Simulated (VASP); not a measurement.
Here is a VASP 6.6.1 calculation.

INCAR

```
ALGO = Normal ; DIPOL = 0.5 0.5 0.505
EDIFF = 1E-6 ; ENCUT = 400
GGA = PS ; GGA_COMPAT = False
IDIPOL = 3 ; ISIF = 2
ISMEAR = 0 ; IVDW = 13
LASPH = True ; LCHARG = True
LDIPOL = True ; LELF = True
LREAL = False ; LVACPOTAV = True
LVHAR = True ; LWAVE = False
NBANDS = 34 ; NELM = 120
NELMDL = -8 ; PREC = Accurate
SIGMA = 0.04
```

KPOINTS

```
k-points
0
Gamma
  12 12 1
```

The input POSCAR:

```
TiWSe2S2
1.0
    3.2936230751      0.0000000000      0.0000000000
   -1.6468115375      2.8523612536      0.0000000000
    0.0000000000      0.0000000000     24.4200000000
Se W S Ti
2 1 2 1
Direct
    0.6666666667      0.3333333333      0.3035664982
    0.6666666667      0.3333333333      0.4396305615
    0.3333333333      0.6666666667      0.3716360485
    0.6666666667      0.3333333333      0.5796158093
    0.0000000000      0.0000000000      0.6977471708
    0.3333333333      0.6666666667      0.6385164423
```

Potentials or basis: VASP PAW PBE potentials, release 64 (Se, W_sv, S, Ti_sv).

Command:

```bash
$ cat potpaw_PBE.64/Se/POTCAR potpaw_PBE.64/W_sv/POTCAR potpaw_PBE.64/S/POTCAR potpaw_PBE.64/Ti_sv/POTCAR > POTCAR
$ mpirun -np 1 vasp_std > vasp.out
```

(1) Predict the dispersion energy per atom.

(2) Estimate the largest force.

## Answers

(1) -0.184 eV.

(2) 0.056 eV/Å.

Caveat: the PAW data sets were made with another functional, which shifts forces and pressure a little.

Cost: the PBEsol+D4 single point behind this (6 atoms in its input) took 7.3 min of wall time on one MPI rank of Intel Xeon 8481C. The host was shared with other jobs.
